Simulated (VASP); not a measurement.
# Rh (Im-3m) in VASP: notebook

Rh is run at these levels: PBE; tasks: single point.

All numbers are computed with VASP 6.6.1; they aren't measurements. Logs are shortened: lines on timing, memory, paths and dates and some standing lists are left out, and cuts for length are marked.

## 1. The cell of the first run

The structure is cubic, space group Im-3m (No. 229). The conventional cell has a = 3.306 Å, b = 3.306 Å, c = 3.306 Å, α = 90.00°, β = 90.00°, γ = 90.00°. Within 3.8 Å of Rh (site symmetry m-3m) lie 14 Rh at 2.86 to 3.31 Å.

This isn't the form of Rh at room conditions, which is fcc.

## 2. Single point, PBE (Zr replaced by Rh, lengths x 0.887, strained)

INCAR

```
SYSTEM = Rh
ALGO = Normal
EDIFF = 1E-6
ENCUT = 500
GGA = PE
GGA_COMPAT = .FALSE.
ISIF = 2
ISMEAR = 0
LASPH = .TRUE.
LCHARG = .FALSE.
LREAL = .FALSE.
LWAVE = .FALSE.
NBANDS = 14
NELM = 120
PREC = Accurate
SIGMA = 0.1
```

KPOINTS

```
k-points
0
G
  8 8 8
  0 0 0
```

POSCAR

```
Rh
1.0
   -1.6528862080      1.6528862080      1.6528862080
    1.6528862080     -1.6528862080      1.6528862080
    1.6528862080      1.6528862080     -1.6528862080
Rh
1
Direct
    0.0000000000      0.0000000000      0.0000000000
```

Potentials or basis: VASP PAW PBE potentials, release 64 (Rh_pv).

Run with:

```sh
> cat potpaw_PBE.64/Rh_pv/POTCAR > POTCAR
> mpirun -np 1 vasp_std > vasp.out
```

OUTCAR:

```text
SYSTEM = Rh
   EDIFF = 1E-6
   ENCUT = 500
   GGA = PE
   ISIF = 2
   ISMEAR = 0
   LASPH = .TRUE.
   LREAL = .FALSE.
   NELM = 120
   PREC = Accurate

 ion  position               nearest neighbor table
   1  0.000  0.000  0.000-

  LATTYP: Found a body centered cubic cell.
 ALAT       =     3.3057724160

  Lattice vectors:

 A1 = (  -1.6528862080,   1.6528862080,   1.6528862080)
 A2 = (   1.6528862080,  -1.6528862080,   1.6528862080)
 A3 = (   1.6528862080,   1.6528862080,  -1.6528862080)

Analysis of symmetry for initial positions (statically):
=====================================================================
 Subroutine PRICEL returns:
 Original cell was already a primitive cell.

 Routine SETGRP: Setting up the symmetry group for a
 body centered cubic supercell.

 Subroutine GETGRP returns: Found 48 space group operations
 (whereof 48 operations were pure point group operations)
 out of a pool of 48 trial point group operations.

The static configuration has the point symmetry O_h .

Analysis of symmetry for dynamics (positions and initial velocities):
=====================================================================
 Subroutine PRICEL returns:
 Original cell was already a primitive cell.

 Routine SETGRP: Setting up the symmetry group for a
 body centered cubic supercell.

 Subroutine GETGRP returns: Found 48 space group operations
 (whereof 48 operations were pure point group operations)
 out of a pool of 48 trial point group operations.

The dynamic configuration has the point symmetry O_h .

 Subroutine INISYM returns: Found 48 space group operations
 (whereof 48 operations are pure point group operations),
 and found     1 'primitive' translations

----------------------------------------------------------------------------------------

                                     Primitive cell

  volume of cell :      18.0630

  direct lattice vectors                    reciprocal lattice vectors
    -1.652886208  1.652886208  1.652886208     0.000000000  0.302501163  0.302501163
     1.652886208 -1.652886208  1.652886208     0.302501163  0.000000000  0.302501163
     1.652886208  1.652886208 -1.652886208     0.302501163  0.302501163  0.000000000

  length of vectors
     2.862882891  2.862882891  2.862882891     0.427801247  0.427801247  0.427801247

  position of ions in fractional coordinates (direct lattice)
     0.000000000  0.000000000  0.000000000

  ion indices of the primitive-cell ions
   primitive index   ion index
                 1           1

----------------------------------------------------------------------------------------

 KPOINTS: k-points

Automatic generation of k-mesh.
 Grid dimensions read from file:
 generate k-points for:    8    8    8

 Generating k-lattice:

  Cartesian coordinates                     Fractional coordinates (reciprocal lattice)
     0.000000000  0.037812645  0.037812645     0.125000000  0.000000000  0.000000000
     0.037812645  0.000000000  0.037812645     0.000000000  0.125000000  0.000000000
     0.037812645  0.037812645  0.000000000     0.000000000  0.000000000  0.125000000

  Length of vectors
     0.053475156  0.053475156  0.053475156

  Shift w.r.t. Gamma in fractional coordinates (k-lattice)
     0.000000000  0.000000000  0.000000000

 Subroutine IBZKPT returns following result:
 ===========================================

 Found     29 irreducible k-points:

 Following reciprocal coordinates:
            Coordinates               Weight
  0.000000  0.000000  0.000000      1.000000
  0.125000  0.000000  0.000000     12.000000
  0.250000  0.000000  0.000000     12.000000
  0.375000  0.000000  0.000000     12.000000
  0.500000  0.000000  0.000000      6.000000
  0.125000  0.125000  0.000000     24.000000
[... 16 lines left out ...]
 -0.250000  0.250000  0.250000      6.000000
 -0.375000  0.375000  0.250000     24.000000
 [... further k-points ...]
   k-points           NKPTS =     29   k-points in BZ     NKDIM =     29   number of bands    NBANDS=     14
   number of dos      NEDOS =    301   number of ions     NIONS =      1
   total plane-waves  NPLWV =  13824
   dimension x,y,z NGX =    24 NGY =   24 NGZ =   24
   dimension x,y,z NGXF=    48 NGYF=   48 NGZF=   48
   ions per type =               1
   NGX,Y,Z   is equivalent  to a cutoff of  13.94, 13.94, 13.94 a.u.
   NGXF,Y,Z  is equivalent  to a cutoff of  27.87, 27.87, 27.87 a.u.
 SYSTEM =  Rh
   PREC   = accura    normal or accurate (medium, high low for compatibility)
   ISTART =      0    job   : 0-new  1-cont  2-samecut
   ICHARG =      2    charge: 1-file 2-atom 10-const
   ISPIN  =      1    spin polarized calculation?
   LNONCOLLINEAR =      F non collinear calculations
   LSORBIT =      F    spin-orbit coupling
   LASPH  =      T    aspherical Exc in radial PAW
   ENCUT  =  500.0 eV  36.75 Ry    6.06 a.u.   5.22  5.22  5.22*2*pi/ulx,y,z
   NELM   =    120;   NELMIN=  2; NELMDL= -5     # of ELM steps
   EDIFF  = 0.1E-05   stopping-criterion for ELM
   LREAL  =      F    real-space projection
   EDIFFG = 0.1E-04   stopping-criterion for IOM
   NSW    =      0    number of steps for IOM
   IBRION =     -1    ionic relax: 0-MD 1-quasi-New 2-CG
   NFREE  =      0    steps in history (QN), initial steepest desc. (CG)
   ISIF   =      2    stress and relaxation
   ISYM   =      2    0-nonsym 1-usesym 2-fastsym
   POTIM  = 0.5000    time-step for ionic-motion
   TEBEG  =    0.0;   TEEND  =   0.0 temperature during run
   PSTRESS=    0.0 pullay stress
   NELECT =      15.0000    total number of electrons
   NUPDOWN=      -1.0000    fix difference up-down
   EMIN   =  10.00;   EMAX   =-10.00  energy-range for DOS
   EFERMI =   0.00;   METHOD = LEGACY
   ISMEAR =     0;   SIGMA  =   0.10  broadening in eV -4-tet -1-fermi 0-gaus
   EFERMI_NEDOS =   21; number of points for ismear=-14 and -15
   IALGO  =     38    algorithm
   IMIX   =      4    mixing-type and parameters
     AMIX     =   0.40;   BMIX     =  1.00
     AMIX_MAG =   1.60;   BMIX_MAG =  1.00
  volume/ion in A,a.u.               =      18.06       121.89
  Fermi-wavevector in a.u.,A,eV,Ry     =   1.538777  2.907867 32.216338  2.367834
  Thomas-Fermi vector in A             =   2.645098
   LORBIT       =      0    0 simple, 1 ext, 2 COOP (PROOUT), +10 PAW based schemes
   GGA     = PE    functional components
   LHFCALC =     F    Hartree Fock is set to
   AEXX    =    0.0000 exact exchange contribution
   IVDW    =     0    specifies the selected vdW correction
   LEPSILON=     F    determine dielectric tensor
   LRPA    =     F    only Hartree local field effects (RPA)
 non-spin polarized calculation
 Gauss-broadening in eV      SIGMA  =   0.10
  energy-cutoff  :      500.00
  volume of cell :       18.06
 maximum number of plane-waves:       471
 NGX is ok and might be reduce to    24
   NGX = 11   NGY = 11   NGZ = 11

 number of electron      14.9999996 magnetization

 Free energy of the ion-electron system (eV)
  ---------------------------------------------------
  ext. energy  EPLUGINS =         0.00000000
  ---------------------------------------------------
  free energy    TOTEN  =        -6.49759542 eV

  energy without entropy =       -6.47894425  energy(sigma->0) =       -6.48826983

 E-fermi :   7.4400     XC(G=0): -12.3277

 val. band max:        7.4036186937   @ k =  -0.2500   0.3750   0.1250
 cond. band min:       7.4622778170   @ k =  -0.3750  -0.3750   0.1250
 fundamental gap:      0.0586591233
 Fermi energy:         7.4399757012

 k-point     1 :       0.0000    0.0000    0.0000
  band No.  band energies     occupation
      1     -38.2518      2.00000
      2     -38.2518      2.00000
      3     -38.2518      2.00000
      4       1.4819      2.00000
      5       5.4835      2.00000
      6       5.4835      2.00000
      7       5.4835      2.00000
      8       7.1682      1.99988
      9       7.1682      1.99988
     10      25.3217      0.00000
     11      25.3217      0.00000
     12      25.3217      0.00000
     13      29.1063      0.00000
     14      32.5610      0.00000

 k-point     2 :       0.1250    0.0000    0.0000
  band No.  band energies     occupation
      1     -38.2938      2.00000
      2     -38.2665      2.00000
      3     -38.2515      2.00000
      4       1.9864      2.00000
      5       5.3212      2.00000
      6       5.4842      2.00000
      7       5.8361      2.00000
      8       7.0036      2.00000
      9       7.1819      1.99974
     10      24.6810      0.00000
     11      25.2234      0.00000
     12      25.8963      0.00000
     13      29.1022      0.00000
     14      29.9498      0.00000

 k-point     3 :       0.2500    0.0000    0.0000
  band No.  band energies     occupation
      1     -38.3943      2.00000
      2     -38.3019      2.00000
      3     -38.2508      2.00000
      4       3.1265      2.00000
      5       4.9515      2.00000
      6       5.6457      2.00000
      7       6.7811      2.00000
      8       6.8926      2.00000
      9       7.2349      1.99627
     10      21.3197      0.00000
     11      23.7547      0.00000
     12      27.2952      0.00000
     13      27.4516      0.00000
     14      29.0749      0.00000
[... 324 lines left out ...]
 k-point    23 :      -0.2500    0.2500    0.2500
  band No.  band energies     occupation
      1     -38.3966      2.00000
      2     -38.3549      2.00000
      3     -38.3549      2.00000
      4       4.3113      2.00000
      5       5.2273      2.00000
      6       6.0130      2.00000
      7       6.0130      2.00000
      8       6.7214      2.00000
      9       8.4192      0.00000
     10      22.5073      0.00000
     11      22.5073      0.00000
     12      22.6582      0.00000
     13      23.4336      0.00000
     14      29.1069      0.00000

 k-point    24 :      -0.3750    0.3750    0.2500
  band No.  band energies     occupation
      1     -38.4649      2.00000
      2     -38.3920      2.00000
      3     -38.3605      2.00000
      4       4.3832      2.00000
      5       4.7318      2.00000
      6       6.0213      2.00000
      7       6.5120      2.00000
      8       7.7033      0.00020
      9      10.2592      0.00000
     10      18.0769      0.00000
     11      20.2919      0.00000
     12      22.6199      0.00000
     13      24.8204      0.00000
     14      29.1051      0.00000

 [... further k-points ...]
[... 5 lines left out ...]
  --------------------------------------------------------------------------------------
  -------------------------------------------------------------------------------------
  Total       -3.2622985     -3.2622985     -3.2622985      0.0000000      0.0000000      0.0000000
  in kB     -289.3646137   -289.3646137   -289.3646137      0.0000000      0.0000000      0.0000000
  external PRESSURE =    -289.3646137 kB  Pullay stress =       0.0000000 kB

 VOLUME and BASIS-vectors are now :
 -----------------------------------------------------------------------------
  energy-cutoff  :      500.00
  volume of cell :       18.06
      direct lattice vectors                 reciprocal lattice vectors
    -1.652886208  1.652886208  1.652886208     0.000000000  0.302501163  0.302501163
     1.652886208 -1.652886208  1.652886208     0.302501163  0.000000000  0.302501163
     1.652886208  1.652886208 -1.652886208     0.302501163  0.302501163  0.000000000

 POSITION                                       TOTAL-FORCE (eV/Angst)
 -----------------------------------------------------------------------------------
      0.00000      0.00000      0.00000        -0.000000     -0.000000      0.000000
 -----------------------------------------------------------------------------------
    total drift:                                0.000000      0.000000      0.000000

  FREE ENERGIE OF THE ION-ELECTRON SYSTEM (eV)
  ---------------------------------------------------
  free  energy   TOTEN  =        -6.4975954183 eV

  energy  without entropy=       -6.4789442510  energy(sigma->0) =       -6.48826983
```

Wall time 14 s (1 thread of Intel Xeon 8259CL, shared host); peak memory 0.14 GiB.

Results:

```yaml
Free_energy: -6.4976 eV
Pressure: -28.9 GPa
Band_gap_on_the_k_mesh: zero (an odd number of electrons rules out a gap without spin polarisation)
```

Caveat: the cell differs from its parent crystal (Zr replaced by Rh, lengths x 0.887, strained); the cell stands under tension.

## 3. Single point, PBE (Zr replaced by Rh, lengths x 0.887, strained)

INCAR, as its differences from that of step 2:

```diff
@@ -9,4 +9,6 @@
 LASPH = .TRUE.
-LCHARG = .FALSE.
+LCHARG = .TRUE.
+LELF = .TRUE.
 LREAL = .FALSE.
+LVHAR = .TRUE.
 LWAVE = .FALSE.
```

KPOINTS

```
k-points
0
G
  18 18 18
  0 0 0
```

POSCAR is that of step 2.

Potentials or basis: VASP PAW PBE potentials, release 64 (Rh_pv).

Run with:

```sh
> cat potpaw_PBE.64/Rh_pv/POTCAR > POTCAR
> mpirun -np 1 vasp_std > vasp.out
```

Run time: 56 s. Hardware: 1 thread of Intel Xeon 8259CL, shared host; peak memory 0.17 GiB.

Results (log left out):

```yaml
Free_energy: -6.5020 eV
Pressure: -28.8 GPa
Band_gap_on_the_k_mesh: zero (an odd number of electrons rules out a gap without spin polarisation)
```

Levels at points of the mesh, in eV from the Fermi level:
```tsv
k point	band 4	band 5	band 6	band 7	band 8	band 9	band 10	band 11
(0.00, 0.00, 0.00)	-5.97	-1.96	-1.96	-1.96	-0.27	-0.27	17.87	17.87
(0.50, 0.00, 0.00)	-4.02	-2.97	-0.35	-0.08	1.03	1.54	6.96	13.93
(0.50, 0.50, 0.50)	-3.87	-3.87	0.71	0.71	0.71	8.34	8.34	8.34
```

Caveat: the cell differs from its parent crystal (Zr replaced by Rh, lengths x 0.887, strained); the cell stands under tension.

## 4. Single point, PBE

INCAR

```
PREC     = Accurate       # precision mode
ENCUT    = 500            # plane-wave cutoff, eV
EDIFF    = 1E-6           # SCF threshold, eV
ISMEAR   = 0              # smearing method
SIGMA    = 0.1            # smearing width, eV
LREAL    = False          # projectors in reciprocal space
LASPH    = True           # aspherical terms in the spheres
NELM     = 120            # most SCF steps
ALGO     = Normal         # electronic algorithm
ISIF     = 2              # what is computed and relaxed
LWAVE    = False          # write WAVECAR
LCHARG   = False          # write CHGCAR
GGA      = PE             # functional
NBANDS   = 14             # bands
GGA_COMPAT= False
```

KPOINTS

```
Automatic mesh
0
Gamma
  18 18 18
```

POSCAR is that of step 3.

Potentials or basis: VASP PAW PBE potentials, release 64 (Rh_pv).

Run with:

```sh
> cat potpaw_PBE.64/Rh_pv/POTCAR > POTCAR
> mpirun -np 1 vasp_std > vasp.out
```

OUTCAR:

```text
PREC = Accurate
   ENCUT = 500
   EDIFF = 1E-6
   ISMEAR = 0
   LREAL = False
   LASPH = True
   NELM = 120
   ISIF = 2
   GGA = PE

 ion  position               nearest neighbor table
   1  0.000  0.000  0.000-

  LATTYP: Found a body centered cubic cell.
 ALAT       =     3.3057724160

  Lattice vectors:

 A1 = (  -1.6528862080,   1.6528862080,   1.6528862080)
 A2 = (   1.6528862080,  -1.6528862080,   1.6528862080)
 A3 = (   1.6528862080,   1.6528862080,  -1.6528862080)

Analysis of symmetry for initial positions (statically):
=====================================================================
 Subroutine PRICEL returns:
 Original cell was already a primitive cell.

 Routine SETGRP: Setting up the symmetry group for a
 body centered cubic supercell.

 Subroutine GETGRP returns: Found 48 space group operations
 (whereof 48 operations were pure point group operations)
 out of a pool of 48 trial point group operations.

The static configuration has the point symmetry O_h .

Analysis of symmetry for dynamics (positions and initial velocities):
=====================================================================
[... 162 lines left out ...]
 Fermi energy:         7.4549944592

 k-point     1 :       0.0000    0.0000    0.0000
  band No.  band energies     occupation
      1     -38.2327      2.00000
      2     -38.2327      2.00000
      3     -38.2327      2.00000
      4       1.4829      2.00000
      5       5.4966      2.00000
      6       5.4966      2.00000
      7       5.4966      2.00000
      8       7.1806      1.99990
      9       7.1806      1.99990
     10      25.3216      0.00000
     11      25.3216      0.00000
     12      25.3216      0.00000
     13      29.1392      0.00000
     14      32.5612      0.00000
[... 377 lines left out ...]
      1     -38.4975      2.00000
      2     -38.3381      2.00000
      3     -38.2437      2.00000
      4       3.6772      2.00000
      5       4.5796      2.00000
      6       6.7383      2.00000
      7       7.0798      2.00000
      8       7.7386      0.00006
      9       9.9508      0.00000
     10      15.0884      0.00000
     11      20.8221      0.00000
     12      22.7613      0.00000
     13      29.0360      0.00000
     14      29.1498      0.00000

 [... further k-points ...]
[... 5 lines left out ...]
  --------------------------------------------------------------------------------------
  -------------------------------------------------------------------------------------
  Total       -3.2484953     -3.2484953     -3.2484953     -0.0000000     -0.0000000      0.0000000
  in kB     -288.1402776   -288.1402776   -288.1402776     -0.0000000     -0.0000000      0.0000000
  external PRESSURE =    -288.1402776 kB  Pullay stress =       0.0000000 kB

 VOLUME and BASIS-vectors are now :
 -----------------------------------------------------------------------------
  energy-cutoff  :      500.00
  volume of cell :       18.06
      direct lattice vectors                 reciprocal lattice vectors
    -1.652886208  1.652886208  1.652886208     0.000000000  0.302501163  0.302501163
     1.652886208 -1.652886208  1.652886208     0.302501163  0.000000000  0.302501163
     1.652886208  1.652886208 -1.652886208     0.302501163  0.302501163  0.000000000

 POSITION                                       TOTAL-FORCE (eV/Angst)
 -----------------------------------------------------------------------------------
      0.00000      0.00000      0.00000        -0.000000     -0.000000      0.000000
 -----------------------------------------------------------------------------------
    total drift:                                0.000000      0.000000      0.000000

  FREE ENERGIE OF THE ION-ELECTRON SYSTEM (eV)
  ---------------------------------------------------
  free  energy   TOTEN  =        -6.5019697393 eV

  energy  without entropy=       -6.4837875475  energy(sigma->0) =       -6.49287864
```

OSZICAR:

```text
N       E                     dE             d eps       ncg     rms          rms(c)
DAV:   1     0.117710141081E+03    0.11771E+03   -0.86948E+03  5476   0.105E+03
DAV:   2    -0.529808740003E+01   -0.12301E+03   -0.11723E+03  6000   0.321E+02
DAV:   3    -0.688534264396E+01   -0.15873E+01   -0.15819E+01  6654   0.406E+01
DAV:   4    -0.689366751878E+01   -0.83249E-02   -0.83235E-02  6420   0.304E+00
DAV:   5    -0.689378360139E+01   -0.11608E-03   -0.11608E-03  6952   0.328E-01    0.544E+00
DAV:   6    -0.650379242467E+01    0.38999E+00   -0.87360E-01  6504   0.118E+01    0.188E+00
DAV:   7    -0.650343570244E+01    0.35672E-03   -0.34795E-02  6852   0.118E+00    0.108E+00
DAV:   8    -0.650199348683E+01    0.14422E-02   -0.25739E-03  6282   0.652E-01    0.441E-02
DAV:   9    -0.650196487992E+01    0.28607E-04   -0.13998E-04  6930   0.153E-01    0.134E-02
DAV:  10    -0.650197118333E+01   -0.63034E-05   -0.51858E-06  6738   0.271E-02    0.597E-03
DAV:  11    -0.650196949974E+01    0.16836E-05   -0.10315E-06  4812   0.127E-02    0.718E-04
DAV:  12    -0.650196973925E+01   -0.23952E-06   -0.21848E-08  3708   0.174E-03
   1 F= -.65019697E+01 E0= -.64928786E+01  d E =-.181822E-01
```

Wall time 62 s (1 thread of Intel Xeon 8259CL, shared host); peak memory 0.17 GiB.

Results:

```yaml
Free_energy: -6.5020 eV
Pressure: -28.8 GPa
Band_gap_on_the_k_mesh: zero (an odd number of electrons rules out a gap without spin polarisation)
```

Levels at points of the mesh, in eV from the Fermi level:
| k point | band 4 | band 5 | band 6 | band 7 | band 8 | band 9 | band 10 | band 11 |
| --- | --- | --- | --- | --- | --- | --- | --- | --- |
| (0.00, 0.00, 0.00) | -5.97 | -1.96 | -1.96 | -1.96 | -0.27 | -0.27 | 17.87 | 17.87 |
| (0.50, 0.00, 0.00) | -4.02 | -2.97 | -0.35 | -0.08 | 1.03 | 1.54 | 6.96 | 13.93 |
| (0.50, 0.50, 0.50) | -3.87 | -3.87 | 0.71 | 0.71 | 0.71 | 8.34 | 8.34 | 8.34 |

Caveat: the cell stands under tension.

The gap in the log of VASP goes by the Fermi energy; the results here count the filled bands.